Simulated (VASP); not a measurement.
Input of a VASP 6.6.1 run:

Contents of INCAR:

```
SYSTEM = WC
PREC = Accurate ; ENCUT = 520
EDIFF = 1E-6 ; ISMEAR = 0
SIGMA = 0.15 ; LREAL = .FALSE.
LASPH = .TRUE. ; NELM = 80
ALGO = Normal ; ISIF = 2
LWAVE = .FALSE. ; LCHARG = .TRUE.
GGA = PE ; LELF = .TRUE.
LVHAR = .TRUE. ; NBANDS = 16
```

File KPOINTS:

```
regular mesh
0
G
  18 18 16
  0 0 0
```

POSCAR

```
WC
1.0
    2.9005014360      0.0000000000      0.0761381627
   -1.4502507180      2.5119079273     -0.0380690813
    0.0742612500      0.0000000000      2.8290000000
W C
1 1
Direct
    0.0000000000      0.0000000000      0.0000000000
    0.6666666667      0.3333333333      0.5000000000
```

Potentials or basis: VASP PAW PBE potentials, release 64 (W_sv, C).

Run with:

```bash
$ cat potpaw_PBE.64/W_sv/POTCAR potpaw_PBE.64/C/POTCAR > POTCAR
$ mpirun -np 1 vasp_std > vasp.out
```

(1) Predict the band gap on the k mesh.

(2) What does it give for the largest force?

(3) What does it give for the pressure?

Results:

(1) zero (bands 9 and 10 overlap by 1.19 eV).

(2) 0.086 eV/Å.

(3) 10.8 GPa.

Caveat: the cell differs from its parent crystal (strain +0.0525 x Voigt [0, 0, 0, 0, 1, 0]); the cell stands under pressure; spin-orbit coupling is left out, which moves the levels of the heavy elements.

The PBE single point behind this (2 atoms in its input) took 11 min (wall time) on one MPI rank of Intel Xeon 8259CL. The host was shared with other jobs.
